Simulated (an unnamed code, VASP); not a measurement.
## Cd in VASP and in the unnamed code

Contents of INCAR:

```
PREC     = Accurate       # precision mode
ENCUT    = 520            # plane-wave cutoff, eV
EDIFF    = 1E-7           # SCF threshold, eV
ISMEAR   = -1             # smearing method
SIGMA    = 0.1            # smearing width, eV
LREAL    = F              # projectors in reciprocal space
LASPH    = T              # aspherical terms in the spheres
NELM     = 100            # most SCF steps
ALGO     = Normal         # electronic algorithm
ISIF     = 2              # what is computed and relaxed
LWAVE    = F              # write WAVECAR
LCHARG   = F              # write CHGCAR
GGA      = CA             # functional
NBANDS   = 12             # bands
```

The input KPOINTS:

```
Automatic mesh
0
Gamma
  12 12 12
```

POSCAR

```
Cd
1.0
    2.8899242277      0.0000000000      0.0000000000
    0.0000000000      2.8899242277      0.0000000000
    0.0000000000      0.0000000000      2.8899242277
Cd
1
Direct
    0.0000000000      0.0000000000      0.0000000000
```

Input for the unnamed code:

```yaml
crystal:
  lattice:
    - [2.8899242277, 0.0, 0.0]
    - [0.0, 2.8899242277, 0.0]
    - [0.0, 0.0, 2.8899242277]
  atoms:
    - { symbol: Cd, position: [0.0, 0.0, 0.0] }
hamiltonian:
  xc: lda
  pseudopotentials:
    kind: paw
    paw:
      Cd: "pseudopotentials/Cd.paw"
basis:
  ecutwfc: 420
  fft_grid_basis: typed
kpoints:
  mp_grid: { grid: [12, 12, 12], shift: [0, 0, 0] }
magnetization:
  spin_polarized: false
scf:
  occupations: { method: fermi_dirac, width: 0.1 }
  lower_state_search: "off"
output:
  stress: true
```

Alike in both runs: task single point; functional LDA; k mesh 12 × 12 × 12; occupations fermi-dirac, width 0.1 eV; no spin polarisation.

|  | VASP | unnamed code |
| --- | --- | --- |
| version | VASP 6.6.1 | unnamed code |
| potentials or method | VASP PAW LDA potentials, release 64 (Cd), cutoff 520 eV | plane waves (420 eV) with PAW, scalar-relativistic |
| valence electrons in the cell | 12 | 20 |

The unnamed code gave:

| Item | Value |
| --- | --- |
| pressure (GPa) | -1.7 |

Problem. Which values does VASP return?

Solution. Pressure (GPa): -1.3.

LDA's correlation is that of Perdew and Zunger in VASP and of Perdew and Wang (1992) in the unnamed code. VASP's potentials hold 12 valence electrons a cell and the unnamed code's 20, so a difference there can come from the potentials and not from the codes.

How long it took:

|  | VASP | unnamed code |
| --- | --- | --- |
| wall time | not given | 0.99 s |
| run on | 1 core | 2 threads |
| processor | Intel Xeon 8259CL | Intel Xeon Platinum 8375C (Ice Lake) |
| launch command | `mpirun -np 1 vasp_std > vasp.out` | `dft run input.yaml --threads 2 --pin off --max-ram 5120MiB --backend cpu --events-out ev --progress --plain --runs-dir out` |

Each run was timed once on a shared host, so it is rough. A time includes anything else that the run computed. The unnamed code was a development build.
